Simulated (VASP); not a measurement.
# InAs (lda) (Imm2) in VASP: further runs

Runs on InAs (lda). Level: LDA. Tasks: single point.

Program: VASP 6.6.1. These are calculated values, not measurements. Logs are shortened: lines on timing, memory, paths and dates and some standing lists are left out, and cuts for length are marked.

### Step 1. The cell of the first run

Symmetry: Imm2, No. 44, orthorhombic system. Conventional cell: a = 4.251 Å, b = 4.304 Å, c = 6.011 Å, α = 90.00°, β = 90.00°, γ = 90.00°. Within 3.4 Å of In (site symmetry mm2) lie 4 As at 2.61 to 2.62 Å. Within 3.4 Å of As (site symmetry mm2) lie 4 In at 2.61 to 2.62 Å.

### Step 2. Single point, LDA (strained cell)

File INCAR:

```
SYSTEM = InAs
PREC = Accurate ; ENCUT = 500
EDIFF = 1E-6 ; ISMEAR = 0
SIGMA = 0.1 ; LREAL = .False.
LASPH = .True. ; NELM = 120
ALGO = Normal ; ISIF = 2
LWAVE = .False. ; LCHARG = .True.
LELF = .True. ; LVHAR = .True.
NBANDS = 16 ; GGA_COMPAT = .False.
```

File KPOINTS:

```
regular mesh
0
Gamma
  10 10 10
  0 0 0
```

File POSCAR:

```
InAs
1.0
    0.0188325652      3.0245099749      3.0056774097
    3.0245099749      0.0188325652      3.0056774097
    3.0433425402      3.0433425402      0.0000000001
In As
1 1
Direct
    0.0010674813      0.0010674813     -0.0010674813
    0.2489325187      0.2489325187      0.2510674813
```

Potentials or basis: VASP PAW LDA potentials, release 64 (In_d, As).

Launch:

```console
cat potpaw_LDA.64/In_d/POTCAR potpaw_LDA.64/As/POTCAR > POTCAR
mpirun -np 1 vasp_std > vasp.out
```

OUTCAR:

```text
SYSTEM = InAs
   PREC = Accurate
   ENCUT = 500
   EDIFF = 1E-6
   ISMEAR = 0
   LREAL = .False.
   LASPH = .True.
   NELM = 120
   ISIF = 2

 ion  position               nearest neighbor table
   1  0.001  0.001  0.999-   2 2.61   2 2.61   2 2.62   2 2.62
   2  0.249  0.249  0.251-   1 2.61   1 2.61   1 2.62   1 2.62

  LATTYP: Found a body centered orthorhombic cell.
 ALAT       =     4.2506697569
 B/A-ratio  =     1.0125313283
 C/A-ratio  =     1.4142135623

  Lattice vectors:

 A1 = (   3.0245099750,   0.0188325653,  -3.0056774096)
 A2 = (  -3.0245099749,  -0.0188325652,  -3.0056774097)
 A3 = (   0.0188325652,   3.0245099749,   3.0056774097)

Analysis of symmetry for initial positions (statically):
=====================================================================
 Subroutine PRICEL returns:
 Original cell was already a primitive cell.

 Routine SETGRP: Setting up the symmetry group for a
 body centered orthorhombic supercell.

 Subroutine GETGRP returns: Found  4 space group operations
 (whereof  4 operations were pure point group operations)
 out of a pool of  8 trial point group operations.

The static configuration has the point symmetry C_2v.

Analysis of symmetry for dynamics (positions and initial velocities):
=====================================================================
 Subroutine PRICEL returns:
 Original cell was already a primitive cell.

 Routine SETGRP: Setting up the symmetry group for a
 body centered orthorhombic supercell.

 Subroutine GETGRP returns: Found  4 space group operations
 (whereof  4 operations were pure point group operations)
 out of a pool of  8 trial point group operations.

The dynamic configuration has the point symmetry C_2v.

 Subroutine INISYM returns: Found  4 space group operations
 (whereof  4 operations are pure point group operations),
 and found     1 'primitive' translations

----------------------------------------------------------------------------------------

                                     Primitive cell

  volume of cell :      54.9877

  direct lattice vectors                    reciprocal lattice vectors
     0.018832565  3.024509975  3.005677410    -0.166351851  0.166351851  0.166351851
     3.024509975  0.018832565  3.005677410     0.166351851 -0.166351851  0.166351851
     3.043342540  3.043342540  0.000000000     0.164293041  0.164293041 -0.166351851

  length of vectors
     4.264048774  4.264048774  4.303936295     0.288129858  0.288129858  0.285757493

  position of ions in fractional coordinates (direct lattice)
[... 75 lines left out ...]
   LSORBIT =      F    spin-orbit coupling
   LASPH  =      T    aspherical Exc in radial PAW
   ENCUT  =  500.0 eV  36.75 Ry    6.06 a.u.   7.77  7.77  7.85*2*pi/ulx,y,z
   NELM   =    120;   NELMIN=  2; NELMDL= -5     # of ELM steps
   EDIFF  = 0.1E-05   stopping-criterion for ELM
   LREAL  =      F    real-space projection
   EDIFFG = 0.1E-04   stopping-criterion for IOM
   NSW    =      0    number of steps for IOM
   IBRION =     -1    ionic relax: 0-MD 1-quasi-New 2-CG
   NFREE  =      0    steps in history (QN), initial steepest desc. (CG)
   ISIF   =      2    stress and relaxation
   ISYM   =      2    0-nonsym 1-usesym 2-fastsym
   POTIM  = 0.5000    time-step for ionic-motion
   TEBEG  =    0.0;   TEEND  =   0.0 temperature during run
   PSTRESS=    0.0 pullay stress
   NELECT =      18.0000    total number of electrons
   NUPDOWN=      -1.0000    fix difference up-down
   EMIN   =  10.00;   EMAX   =-10.00  energy-range for DOS
   EFERMI =   0.00;   METHOD = LEGACY
   ISMEAR =     0;   SIGMA  =   0.10  broadening in eV -4-tet -1-fermi 0-gaus
   EFERMI_NEDOS =   21; number of points for ismear=-14 and -15
   IALGO  =     38    algorithm
   IMIX   =      4    mixing-type and parameters
     AMIX     =   0.40;   BMIX     =  1.00
     AMIX_MAG =   1.60;   BMIX_MAG =  1.00
  volume/ion in A,a.u.               =      27.49       185.54
  Fermi-wavevector in a.u.,A,eV,Ry     =   1.128263  2.132109 17.319919  1.272978
  Thomas-Fermi vector in A             =   2.264953
   LORBIT       =      0    0 simple, 1 ext, 2 COOP (PROOUT), +10 PAW based schemes
   GGA     = CA    functional components
   LHFCALC =     F    Hartree Fock is set to
   AEXX    =    0.0000 exact exchange contribution
   IVDW    =     0    specifies the selected vdW correction
   LEPSILON=     F    determine dielectric tensor
   LRPA    =     F    only Hartree local field effects (RPA)
 non-spin polarized calculation
 Gauss-broadening in eV      SIGMA  =   0.10
  energy-cutoff  :      500.00
  volume of cell :       54.99
 maximum number of plane-waves:      1411
   NGX = 15   NGY = 15   NGZ = 15

 number of electron      17.9999993 magnetization

 Free energy of the ion-electron system (eV)
  ---------------------------------------------------
  ext. energy  EPLUGINS =         0.00000000
  ---------------------------------------------------
  free energy    TOTEN  =        -9.02798844 eV

  energy without entropy =       -9.02779463  energy(sigma->0) =       -9.02789154

 E-fermi :   4.4409     XC(G=0):  -9.4351

 val. band max:        4.4238845103   @ k =   0.0000   0.0000   0.0000
 cond. band min:       5.1571289689   @ k =   0.5000  -0.0000  -0.0000
 fundamental gap:      0.7332444586
 Fermi energy:         4.4408910955

 k-point     1 :       0.0000    0.0000    0.0000
  band No.  band energies     occupation
      1      -9.9768      2.00000
      2      -9.9764      2.00000
      3      -9.9746      2.00000
      4      -9.8456      2.00000
      5      -9.8449      2.00000
      6      -7.5566      2.00000
[... 433 lines left out ...]
      3      -9.9104      2.00000
      4      -9.8742      2.00000
      5      -9.8267      2.00000
      6      -6.0648      2.00000
[... 8 lines left out ...]
     15      15.4785      0.00000
     16      16.3772      0.00000

 [... further k-points ...]
[... 5 lines left out ...]
  --------------------------------------------------------------------------------------
  -------------------------------------------------------------------------------------
  Total       -0.0812962     -0.0812962     -0.0058471     -0.1597527     -0.0000000     -0.0000000
  in kB       -2.3687298     -2.3687298     -0.1703672     -4.6547178     -0.0000000     -0.0000000
  external PRESSURE =      -1.6359422 kB  Pullay stress =       0.0000000 kB

 VOLUME and BASIS-vectors are now :
 -----------------------------------------------------------------------------
  energy-cutoff  :      500.00
  volume of cell :       54.99
      direct lattice vectors                 reciprocal lattice vectors
     0.018832565  3.024509975  3.005677410    -0.166351851  0.166351851  0.166351851
     3.024509975  0.018832565  3.005677410     0.166351851 -0.166351851  0.166351851
     3.043342540  3.043342540  0.000000000     0.164293041  0.164293041 -0.166351851

 POSITION                                       TOTAL-FORCE (eV/Angst)
 -----------------------------------------------------------------------------------
      3.04334      3.04334      0.00642        -0.000000     -0.000000      0.001211
      1.52167      1.52167      1.49642         0.000000      0.000000     -0.001211
 -----------------------------------------------------------------------------------
    total drift:                                0.000000      0.000000      0.000285

  FREE ENERGIE OF THE ION-ELECTRON SYSTEM (eV)
  ---------------------------------------------------
  free  energy   TOTEN  =        -9.0279884449 eV

  energy  without entropy=       -9.0277946300  energy(sigma->0) =       -9.02789154
```

It took 44 s on 1 thread of Intel Xeon 6975P-C (Granite Rapids), shared host; peak memory 0.26 GiB.

What came out:

```yaml
Free_energy: -9.0280 eV
Pressure: -0.2 GPa
```

Levels at points of the mesh, in eV from the Fermi level:
```csv
k point,band 6,band 7,band 8,band 9,band 10,band 11,band 12,band 13
"(0.00, 0.00, 0.00)",-12.00,-0.42,-0.10,-0.03,-0.02,3.72,3.77,3.84
"(0.50, 0.00, 0.00)",-10.48,-5.90,-1.12,-1.04,0.72,4.50,4.56,6.63
"(0.50, 0.50, 0.00)",-9.94,-5.96,-2.50,-2.37,1.33,1.89,9.02,9.10
"(0.00, 0.00, 0.50)",-10.52,-5.93,-1.03,-1.03,0.82,4.58,4.60,6.66
"(0.50, 0.00, 0.50)",-9.96,-6.00,-2.40,-2.40,1.37,1.93,8.89,9.14
```

Caveat: the cell differs from its parent crystal (strained cell); spin-orbit coupling is left out, which moves the levels of the heavy elements.

### Step 3. Single point, LDA (strained cell)

File INCAR:

```
PREC = Accurate
ENCUT = 500
EDIFF = 1E-6
ISMEAR = 0
SIGMA = 0.1
LREAL = F
LASPH = T
NELM = 120
ALGO = Normal
ISIF = 2
LWAVE = F
LCHARG = F
NBANDS = 16
GGA_COMPAT = F
```

File KPOINTS:

```
Automatic mesh
0
Gamma
  10 10 10
```

File POSCAR:

```
InAs
1.0
    0.0180090727      3.0253334675      3.0024686900
    3.0253334675      0.0180090727      3.0024686900
    3.0433425402      3.0433425402      0.0000000000
In As
1 1
Direct
    0.0010077829      0.0010077829     -0.0010077829
    0.2489922171      0.2489922171      0.2510077829
```

Potentials or basis: VASP PAW LDA potentials, release 64 (In_d, As).

Launch:

```console
cat potpaw_LDA.64/In_d/POTCAR potpaw_LDA.64/As/POTCAR > POTCAR
mpirun -np 1 vasp_std > vasp.out
```

OUTCAR:

```text
PREC = Accurate
   ENCUT = 500
   EDIFF = 1E-6
   ISMEAR = 0
   LREAL = F
   LASPH = T
   NELM = 120
   ISIF = 2

 ion  position               nearest neighbor table
   1  0.001  0.001  0.999-   2 2.61   2 2.61   2 2.62   2 2.62
   2  0.249  0.249  0.251-   1 2.61   1 2.61   1 2.62   1 2.62

  LATTYP: Found a body centered orthorhombic cell.
 ALAT       =     4.2529989456
 B/A-ratio  =     1.0119768075
 C/A-ratio  =     1.4119301361

  Lattice vectors:
[... 191 lines left out ...]
      4      -9.8411      2.00000
      5      -9.8404      2.00000
      6      -7.5546      2.00000
[... 433 lines left out ...]
      3      -9.9061      2.00000
      4      -9.8701      2.00000
      5      -9.8220      2.00000
      6      -6.0595      2.00000
[... 8 lines left out ...]
     15      15.4819      0.00000
     16      16.3886      0.00000

 [... further k-points ...]
[... 5 lines left out ...]
  --------------------------------------------------------------------------------------
  -------------------------------------------------------------------------------------
  Total       -0.0760291     -0.0760291      0.0154634     -0.1540595      0.0000000      0.0000000
  in kB       -2.2164145     -2.2164145      0.4507909     -4.4911694      0.0000000      0.0000000
  external PRESSURE =      -1.3273460 kB  Pullay stress =       0.0000000 kB

 VOLUME and BASIS-vectors are now :
 -----------------------------------------------------------------------------
  energy-cutoff  :      500.00
  volume of cell :       54.96
      direct lattice vectors                 reciprocal lattice vectors
     0.018009073  3.025333467  3.002468690    -0.166260747  0.166260747  0.166529630
     3.025333467  0.018009073  3.002468690     0.166260747 -0.166260747  0.166529630
     3.043342540  3.043342540  0.000000000     0.164293041  0.164293041 -0.166529630

 POSITION                                       TOTAL-FORCE (eV/Angst)
 -----------------------------------------------------------------------------------
      3.04334      3.04334      0.00605        -0.000000     -0.000000      0.002546
      1.52167      1.52167      1.49518         0.000000      0.000000     -0.002546
 -----------------------------------------------------------------------------------
    total drift:                               -0.000000     -0.000000      0.000227

  FREE ENERGIE OF THE ION-ELECTRON SYSTEM (eV)
  ---------------------------------------------------
  free  energy   TOTEN  =        -9.0280154021 eV

  energy  without entropy=       -9.0278218173  energy(sigma->0) =       -9.02791861
```

OSZICAR:

```text
N       E                     dE             d eps       ncg     rms          rms(c)
DAV:   1     0.112968068713E+03    0.11297E+03   -0.81530E+03  5488   0.118E+03
DAV:   2    -0.149201921862E+01   -0.11446E+03   -0.10980E+03  6032   0.294E+02
DAV:   3    -0.914052449376E+01   -0.76485E+01   -0.76078E+01  7072   0.754E+01
DAV:   4    -0.933456841250E+01   -0.19404E+00   -0.19400E+00  6736   0.134E+01
DAV:   5    -0.934383865559E+01   -0.92702E-02   -0.92700E-02  8264   0.248E+00    0.473E+00
DAV:   6    -0.907036905122E+01    0.27347E+00   -0.36650E-01  8656   0.104E+01    0.261E+00
DAV:   7    -0.903145913615E+01    0.38910E-01   -0.10674E-01  7632   0.292E+00    0.682E-01
DAV:   8    -0.902810405466E+01    0.33551E-02   -0.11776E-02  6856   0.124E+00    0.223E-01
DAV:   9    -0.902799229102E+01    0.11176E-03   -0.77438E-04  7184   0.233E-01    0.137E-01
DAV:  10    -0.902801374133E+01   -0.21450E-04   -0.11299E-04  8208   0.175E-01    0.689E-02
DAV:  11    -0.902801767096E+01   -0.39296E-05   -0.31850E-05  8256   0.105E-01    0.446E-02
DAV:  12    -0.902801535999E+01    0.23110E-05   -0.44689E-06  6904   0.270E-02    0.636E-03
DAV:  13    -0.902801540214E+01   -0.42149E-07   -0.65175E-07  3568   0.480E-03
   1 F= -.90280154E+01 E0= -.90279186E+01  d E =-.193585E-03
```

stdout:

```text
POSCAR found type information on POSCAR InAs
 POSCAR found :  2 types and       2 ions
 scaLAPACK will be used
 LDA part: xc-table for (Slater(with rela. corr.)+CA(PZ))
 , standard interpolation
 POSCAR, INCAR and KPOINTS ok, starting setup
 FFT: planning ... GRIDC
 FFT: planning ... GRID_SOFT
 FFT: planning ... GRID
 WAVECAR not read
 entering main loop
```

Wall time 40 s (1 thread of Intel Xeon 6975P-C (Granite Rapids), shared host); peak memory 0.27 GiB.

What came out:

```yaml
Free_energy: -9.0280 eV
Pressure: -0.1 GPa
```

Forces in eV/Å, atoms in the order of the input:
```
In   0.000  0.000  0.003
As   0.000  0.000 -0.003
```

Caveat: the cell differs from its parent crystal (strained cell); spin-orbit coupling is left out, which moves the levels of the heavy elements.

(Continued in part 2 of 2.)
